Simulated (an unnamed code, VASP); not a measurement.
## Two plane-wave programs on ScInS3

File INCAR:

```
SYSTEM = ScInS3
  PREC = Accurate
  ENCUT = 600
  EDIFF = 1E-6
  ISMEAR = 0
  SIGMA = 0.1
  LREAL = .False.
  LASPH = .True.
  NELM = 80
  ALGO = Normal
  ISIF = 3
  LWAVE = .False.
  LCHARG = .False.
  GGA = PE
  IBRION = 2
  NSW = 90
  EDIFFG = -0.04
```

File KPOINTS:

```
Automatic mesh
0
Gamma
  4 4 4
  0 0 0
```

Contents of POSCAR:

```
ScInS3
1.0
    4.3554606300      0.0000000000      0.0000000000
    0.0000000000      4.3554606300      0.0000000000
    0.0000000000      0.0000000000      5.8679577200
Sc In S
1 1 3
Direct
    0.5000000000      0.5000000000      0.7217770800
    0.0000000000      0.0000000000      0.0108211200
    0.5000000000      0.0000000000      0.2377544000
    0.0000000000      0.5000000000      0.2377544000
    0.0000000000      0.0000000000      0.5922929600
```

Input for the unnamed code:

```yaml
crystal:
  lattice:
    - [4.35546063, 0.0, 0.0]
    - [0.0, 4.35546063, 0.0]
    - [0.0, 0.0, 5.86795772]
  atoms:
    - { symbol: Sc, position: [0.5, 0.5, 0.72177708] }
    - { symbol: In, position: [0.0, 0.0, 0.01082112] }
    - { symbol: S, position: [0.5, 0.0, 0.2377544] }
    - { symbol: S, position: [0.0, 0.5, 0.2377544] }
    - { symbol: S, position: [0.0, 0.0, 0.59229296] }
basis:
  ecutwfc: 420
kpoints:
  mp_grid: { grid: [4, 4, 4] }
hamiltonian:
  xc: pbe
scf:
  occupations: { method: gaussian, width: 0.1 }
  lower_state_search: "off"
output:
  forces: true
  stress: true
  eigenvalues: true
relax:
  adjacent_minimum: "off"
  f_tol: 0.04
  max_steps: 70
  cell: { stress_tol: 0.4 }
```

Change from the starting cell: species swapped into the CeSiPt3 type (P4mm, No. 99).

Alike in both runs: task relaxation of cell and atoms; functional PBE; k mesh 4 × 4 × 4; occupations gaussian, width 0.1 eV; no spin polarisation.

|  | VASP | unnamed code |
| --- | --- | --- |
| version | VASP 6.6.1 | unnamed code |
| potentials or method | VASP PAW PBE potentials, release 64 (Sc_sv, In_d, S), cutoff 600 eV | scalar-relativistic, plane waves, PAW |
| valence electrons in the cell | 42 | 42 |

The unnamed code gave:

| Item | Value |
| --- | --- |
| gap on the k mesh at the Fermi level, each at its own relaxed structure (eV) | none |
| relaxed volume (Å³/atom) | 25.67 |
| relaxed cell length with the largest relative difference (Å) | 4.507 |

Q: What did VASP give for the same quantities?

A: gap on the k mesh at the Fermi level, each at its own relaxed structure (eV): none; relaxed volume (Å³/atom): 25.74; relaxed cell length with the largest relative difference (Å): 4.512.

A gap of «none» marks a metal or a gap that the smearing closes.

The k mesh is coarse, so the values compare programs but aren't converged. Noted on VASP's run: the volume moved by over 15 %.

How long it took:

- unnamed code: 168 s of wall time on 1 thread of an Intel Xeon at 2.5 GHz (Skylake/Cascade Lake), started by `dft run input.yaml --threads 1 --pin off --max-ram 2560MiB --backend cpu --events-out ev --progress --plain --runs-dir out`.

Each run was timed once on a host shared with other jobs, which can slow it. The unnamed code's time covers its whole relaxation, of 13 steps. The unnamed code was a development build. These times show the scale of the cost.
